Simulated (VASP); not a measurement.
# WSe (Fm-3m) in VASP: further runs, part 3 of 3

VASP 6.6.1. The steps go on from the part before.

## (6) Single point, r2SCAN+U, collinear spin

This run uses another cell than the first one, of 25.54 Å³/atom.

Contents of POSCAR:

```
WSe
1.0
    0.0000000000      2.9451011648      2.9451011648
    2.9451011648      0.0000000000      2.9451011648
    2.9451011648      2.9451011648      0.0000000000
W Se
1 1
Direct
    0.0000000000      0.0000000000      0.0000000000
    0.5000000000      0.5000000000      0.5000000000
```

Contents of INCAR.step1:

```
SYSTEM = WSe
  PREC = Accurate
  ENCUT = 550
  ISMEAR = 0
  SIGMA = 0.1
  LREAL = .FALSE.
  LASPH = .TRUE.
  NELM = 200
  ISPIN = 2
  MAGMOM = 1 0
  LMAXMIX = 4
  LDAU = .TRUE.
  LDAUTYPE = 2
  LDAUL = 2 -1
  LDAUU = 6.2 0
  LDAUJ = 0 0
  NBANDS = 21
  GGA = PE
  ALGO = Normal
  EDIFF = 1E-5
  LWAVE = .TRUE.
  LCHARG = .FALSE.
  GGA_COMPAT = .FALSE.
```

Contents of INCAR.step2:

```
SYSTEM = WSe
  PREC = Accurate
  ENCUT = 550
  EDIFF = 1E-6
  ISMEAR = 0
  SIGMA = 0.1
  LREAL = .FALSE.
  LASPH = .TRUE.
  NELM = 200
  ALGO = Normal
  ISIF = 2
  LWAVE = .FALSE.
  LCHARG = .FALSE.
  ISPIN = 2
  MAGMOM = 1 0
  LORBIT = 11
  LMAXMIX = 4
  LDAU = .TRUE.
  LDAUTYPE = 2
  LDAUL = 2 -1
  LDAUU = 6.2 0
  LDAUJ = 0 0
  LDAUPRINT = 1
  METAGGA = R2SCAN
  LMIXTAU = .TRUE.
  NBANDS = 21
  ISTART = 1
  GGA_COMPAT = .FALSE.
```

Contents of KPOINTS:

```
regular mesh
0
G
  12 12 12
  0 0 0
```

Potentials or basis: VASP PAW PBE potentials, release 64 (W_sv, Se).

Command:

```console
$ cat potpaw_PBE.64/W_sv/POTCAR potpaw_PBE.64/Se/POTCAR > POTCAR
$ cp INCAR.step1 INCAR
$ mpirun -np 1 vasp_std > vasp.out
$ cp INCAR.step2 INCAR
$ mpirun -np 1 vasp_std > vasp.out
```

Run time: 7.4 min. Hardware: 1 thread of Oxide Virtual Turin-like, shared host; peak memory 0.28 GiB.

It converged, with:

```
Free energy                                           : -59.1305 eV
Pressure                                              : -7.5 GPa
Band gap on the k mesh                                : zero (filled and empty bands overlap)
Net moment                                            : 4.00 μB per cell
Site moments                                          : W +3.30; Se -0.11 μB
Valence electrons inside the program's atomic spheres : W 11.68; Se 3.85
```

Levels at points of the mesh, in eV from the Fermi level:
Spin up:
| k point | band 8 | band 9 | band 10 | band 11 | band 12 | band 13 | band 14 | band 15 | band 16 | band 17 |
| --- | --- | --- | --- | --- | --- | --- | --- | --- | --- | --- |
| (0.00, 0.00, 0.00) | -4.12 | -2.61 | -2.61 | -2.61 | -1.62 | -1.62 | -1.46 | 7.79 | 9.66 | 9.66 |
| (0.50, 0.00, 0.00) | -5.05 | -3.01 | -3.01 | -2.87 | 1.70 | 2.67 | 2.67 | 4.65 | 4.65 | 5.30 |
| (0.50, 0.50, 0.00) | -3.78 | -3.78 | -3.02 | -3.02 | -1.59 | -1.06 | 0.11 | 7.06 | 7.79 | 9.64 |
Spin down:
```csv
k point,band 5,band 6,band 7,band 8,band 9,band 10,band 11,band 12
"(0.00, 0.00, 0.00)",-15.09,-2.71,-2.71,-2.71,0.65,2.27,2.27,2.27
"(0.50, 0.00, 0.00)",-14.35,-6.34,-3.83,-3.83,2.69,4.26,4.52,4.52
"(0.50, 0.50, 0.00)",-14.35,-5.39,-3.75,-3.75,0.46,1.21,3.23,4.51
```

Eigenvalues of the final occupation matrices:
```
    site  spin  trace               eigenvalues
site 1 d     1   3.25  0.42 0.42 0.80 0.80 0.80
site 1 d     2   0.12  0.01 0.01 0.01 0.05 0.05
```

Caveat: the cell stands under tension; the PAW data sets were made with another functional, which shifts forces and pressure a little; spin-orbit coupling is left out, which moves the levels of the heavy elements.

## (7) Single point, r2SCAN+U, collinear spin

This run uses another cell than the first one, of 27.40 Å³/atom.

Contents of POSCAR:

```
WSe
1.0
    0.0000000000      3.0148334478      3.0148334478
    3.0148334478      0.0000000000      3.0148334478
    3.0148334478      3.0148334478      0.0000000000
W Se
1 1
Direct
    0.0000000000      0.0000000000      0.0000000000
    0.5000000000      0.5000000000      0.5000000000
```

Contents of INCAR.step1:

```
  ALGO = Normal
  EDIFF = 1E-5
  ENCUT = 550
  GGA = PE
  GGA_COMPAT = F
  ISMEAR = 0
  ISPIN = 2
  LASPH = T
  LCHARG = F
  LDAU = T
  LDAUJ = 0 0
  LDAUL = 2 -1
  LDAUTYPE = 2
  LDAUU = 6.2 0
  LMAXMIX = 4
  LREAL = F
  LWAVE = T
  MAGMOM = 1 0
  NBANDS = 21
  NELM = 200
  PREC = Accurate
  SIGMA = 0.1
```

Contents of INCAR.step2:

```
  ALGO = Normal
  EDIFF = 1E-6
  ENCUT = 550
  GGA_COMPAT = F
  ISIF = 2
  ISMEAR = 0
  ISPIN = 2
  ISTART = 1
  LASPH = T
  LCHARG = T
  LDAU = T
  LDAUJ = 0 0
  LDAUL = 2 -1
  LDAUPRINT = 1
  LDAUTYPE = 2
  LDAUU = 6.2 0
  LELF = T
  LMAXMIX = 4
  LMIXTAU = T
  LORBIT = 11
  LREAL = F
  LVHAR = T
  LWAVE = F
  MAGMOM = 1 0
  METAGGA = R2SCAN
  NBANDS = 21
  NELM = 200
  PREC = Accurate
  SIGMA = 0.1
```

Contents of KPOINTS:

```
k-points
0
Gamma
  12 12 12
```

Command:

```console
$ cat potpaw_PBE.64/W_sv/POTCAR potpaw_PBE.64/Se/POTCAR > POTCAR
$ cp INCAR.step1 INCAR
$ mpirun -np 1 vasp_std > vasp.out
$ cp INCAR.step2 INCAR
$ mpirun -np 1 vasp_std > vasp.out
```

Wall time 11 min (1 thread of Oxide Virtual Turin-like, shared host); peak memory 0.32 GiB.

The run converged. Its results:

* Free energy: -58.9220 eV
* Pressure: -10.2 GPa
* Band gap on the k mesh: zero (filled and empty bands overlap)
* Net moment: 4.00 μB per cell
* Site moments: W +3.31; Se -0.13 μB
* Valence electrons inside the program's atomic spheres: W 11.63; Se 3.82

Levels at points of the mesh, in eV from the Fermi level:
Spin up:
| k point | band 10 | band 11 | band 12 | band 13 | band 14 | band 15 |
| --- | --- | --- | --- | --- | --- | --- |
| (0.00, 0.00, 0.00) | -2.39 | -2.39 | -1.66 | -1.37 | -1.37 | 7.92 |
| (0.50, 0.00, 0.00) | -2.95 | -2.88 | 1.79 | 2.43 | 2.43 | 4.65 |
| (0.50, 0.50, 0.00) | -3.04 | -3.04 | -1.59 | -0.88 | 0.05 | 6.85 |
Spin down:
```
           k point  band 4  band 5  band 6  band 7  band 8  band 9  band 10  band 11  band 12  band 13
(0.00, 0.00, 0.00)  -38.70  -14.65   -2.53   -2.53   -2.53    0.47     2.54     2.54     2.54     2.58
(0.50, 0.00, 0.00)  -38.70  -14.04   -5.84   -3.50   -3.50    2.78     4.31     4.58     4.58     5.91
(0.50, 0.50, 0.00)  -38.71  -14.02   -4.97   -3.47   -3.47    0.86     1.22     3.37     4.41     5.24
```

Eigenvalues of the final occupation matrices:
| site | spin | trace | eigenvalues |
| --- | --- | --- | --- |
| site 1 d | 1 | 3.24 | 0.41 0.41 0.81 0.81 0.81 |
| site 1 d | 2 | 0.10 | 0.01 0.01 0.01 0.04 0.04 |

Caveat: the cell stands under tension; the PAW data sets were made with another functional, which shifts forces and pressure a little; spin-orbit coupling is left out, which moves the levels of the heavy elements.

## (8) Summary

```csv
cell,smearing,gap on the mesh (eV),pressure (GPa),moment (μB)
"a = 4.035 Å, angles 60.0°, 2 atoms",gaussian 0.1 eV,none,-1.8,3.99
"a = 4.035 Å, angles 60.0°, 2 atoms",fermi-dirac 0.05 eV,none,-1.8,3.99
"a = 4.088 Å, angles 60.0°, 2 atoms",gaussian 0.1 eV,none,-4.4,4.00
"a = 4.165 Å, angles 60.0°, 2 atoms",gaussian 0.1 eV,none,-7.5,4.00
"a = 4.264 Å, angles 60.0°, 2 atoms",gaussian 0.1 eV,none,-10.2,4.00
```

Alike in all rows: task single point; level r2SCAN+U; potentials or basis VASP PAW PBE potentials, release 64 (W_sv, Se); spin collinear; W d U = 6.2 eV; k mesh 12 × 12 × 12; cutoff (eV) 550.

Caveats: the PAW data sets were made with another functional, which shifts forces and pressure a little; spin-orbit coupling is left out, which moves the levels of the heavy elements; the cell stands under tension (at least some runs).

Total energies depend on the potentials used, so only differences within one code and one set of settings carry meaning.
